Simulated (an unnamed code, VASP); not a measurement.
One calculation of Zr3Cd2, two programs

```
Zr Cd
1.0
     5.59457    0.00000    0.00000
     0.00000    5.21179    0.00000
     0.00000    0.00000    5.59603
Zr Cd
3 2
Cartesian
  0.0000 0.0000 2.7980
  2.7973 0.0000 0.0000
  0.0000 0.0000 0.0000
  2.7973 2.6059 2.7980
  2.7973 0.0000 2.7980
```

Alike in both runs: functional PBE; k mesh 6 × 8 × 6; occupations gaussian, width 0.1 eV; no spin polarisation.

The unnamed code relaxed the structure, and its values are those at the end. VASP's run is a single point on that final structure, the one shown.

|  | VASP | unnamed code |
| --- | --- | --- |
| version | VASP 6.6.1 | unnamed code |
| potentials or method | VASP PAW PBE potentials, release 64 (Zr_sv, Cd) | scalar-relativistic, plane waves, PAW |
| plane-wave cutoff (eV) | 520 | 420 |
| valence electrons in the cell | 60 | 76 |

The unnamed code gave:

| Quantity | Value |
| --- | --- |
| gap on the k mesh at the Fermi level (eV) | none |
| pressure (GPa) | 0.0 |

Task: What did VASP give for the same quantities?

Result: gap on the k mesh at the Fermi level (eV): none; pressure (GPa): 0.2.

A gap of «none» marks a metal or a gap that the smearing closes. The functional is the same, so the differences come from potentials, cutoffs and numerics. VASP's potentials hold 60 valence electrons a cell and the unnamed code's 76, so a difference there can come from the potentials and not from the codes.

Time and hardware:

- unnamed code: 75 s of wall time on 1 thread of an Arm Neoverse V1, started by `dft run input.yaml --threads 1 --pin off --max-ram 2560MiB --backend cpu --events-out ev --progress --plain --runs-dir out`.

Each time is that of a single run on a host shared with other jobs, which can slow it. The unnamed code's time covers its whole relaxation, of 2 steps. The unnamed code was a development build.
